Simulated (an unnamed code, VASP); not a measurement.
## One calculation of InGa2P3, two programs

The input INCAR:

```
ALGO     = Normal         # electronic algorithm
EDIFF    = 1E-6           # SCF threshold, eV
EDIFFG   = -0.025         # ionic threshold
ENCUT    = 600            # plane-wave cutoff, eV
GGA      = PE             # functional
IBRION   = 2              # ionic algorithm
ISIF     = 3              # what is computed and relaxed
ISMEAR   = 0              # smearing method
LASPH    = True           # aspherical terms in the spheres
LCHARG   = False          # write CHGCAR
LREAL    = False          # projectors in reciprocal space
LWAVE    = False          # write WAVECAR
NELM     = 80             # most SCF steps
NSW      = 80             # ionic steps
PREC     = Accurate       # precision mode
SIGMA    = 0.1            # smearing width, eV
```

Contents of KPOINTS:

```
k-points
0
Gamma
  4 2 4
```

File POSCAR:

```
InGa2P3
1.0
   -0.0365529563     -4.0341697821      0.0025378317
    7.9505465754      0.0731059127      0.0042524150
   -1.9648105159      1.9933779713      8.2603552379
In Ga P
2 4 6
Direct
   -0.0044168350      0.0027018319      0.0033976010
    0.0180500300      0.5087151813      0.0008451515
    0.6745489191      0.3385823987      0.3424646998
    0.6738516210      0.8254847966      0.3499180748
    0.3408421243      0.1696345972      0.6586614392
    0.3039550870      0.6619153190      0.6596028091
    0.8959876800      0.1982333422      0.8224825235
    0.8943792573      0.7001796002      0.8091576316
    0.2625818928      0.3726722269      0.4934724318
    0.2464176844      0.8704116931      0.4980331478
    0.5928189443      0.0417873853      0.1730070735
    0.6009835949      0.5596816277      0.1889574164
```

Input for the unnamed code:

```yaml
crystal:
  lattice:
    - [-0.0365529563, -4.0341697821, 0.0025378317]
    - [7.9505465754, 0.0731059127, 0.004252415]
    - [-1.9648105159, 1.9933779713, 8.2603552379]
  atoms:
    - { symbol: In, position: [-0.004416835, 0.0027018319, 0.003397601] }
    - { symbol: In, position: [0.01805003, 0.5087151813, 0.0008451515] }
    - { symbol: Ga, position: [0.6745489191, 0.3385823987, 0.3424646998] }
    - { symbol: Ga, position: [0.673851621, 0.8254847966, 0.3499180748] }
    - { symbol: Ga, position: [0.3408421243, 0.1696345972, 0.6586614392] }
    - { symbol: Ga, position: [0.303955087, 0.661915319, 0.6596028091] }
    - { symbol: P, position: [0.89598768, 0.1982333422, 0.8224825235] }
    - { symbol: P, position: [0.8943792573, 0.7001796002, 0.8091576316] }
    - { symbol: P, position: [0.2625818928, 0.3726722269, 0.4934724318] }
    - { symbol: P, position: [0.2464176844, 0.8704116931, 0.4980331478] }
    - { symbol: P, position: [0.5928189443, 0.0417873853, 0.1730070735] }
    - { symbol: P, position: [0.6009835949, 0.5596816277, 0.1889574164] }
basis:
  ecutwfc: 420
kpoints:
  mp_grid: { grid: [4, 2, 4] }
hamiltonian:
  xc: pbe
scf:
  occupations: { method: gaussian, width: 0.1 }
  lower_state_search: "off"
output:
  forces: true
  stress: true
  eigenvalues: true
relax:
  adjacent_minimum: "off"
  f_tol: 0.025
  max_steps: 60
  cell: { stress_tol: 0.25 }
```

Change from the starting cell: cell x2, atoms moved at random (sigma 0.05 Å) and cell strained at random (1.5 %), then relaxed without symmetry.

Alike in both runs: task relaxation of cell and atoms; functional PBE; k mesh 4 × 2 × 4; occupations gaussian, width 0.1 eV; no spin polarisation.

|  | VASP | unnamed code |
| --- | --- | --- |
| version | VASP 6.6.1 | unnamed code |
| potentials or method | VASP PAW PBE potentials, release 64 (In_d, Ga_d, P) | scalar-relativistic, plane waves, PAW |
| plane-wave cutoff (eV) | 600 | 420 |
| valence electrons in the cell | 108 | 108 |

VASP gave:

- gap on the k mesh at the Fermi level, each at its own relaxed structure (eV): 0.98
- relaxed volume (Å³/atom): 22.66
- relaxed length of the cell vector where the two differ most in proportion (Å): 8.017

Q: Which values does the unnamed code return?

A: gap on the k mesh at the Fermi level, each at its own relaxed structure (eV): 0.99; relaxed volume (Å³/atom): 22.66; relaxed length of the cell vector where the two differ most in proportion (Å): 8.018.

Run times:

- unnamed code: 52 s of wall time on 4 threads of an Arm Neoverse V2, started by `dft run input.yaml --threads 4 --pin off --max-ram 8192MiB --backend cpu --events-out ev --progress --plain --runs-dir out`.

Each run was timed once on a host shared with other jobs, which can slow it. The unnamed code's time covers its whole relaxation, of 5 steps. The unnamed code was a development build. These times show the scale of the cost.
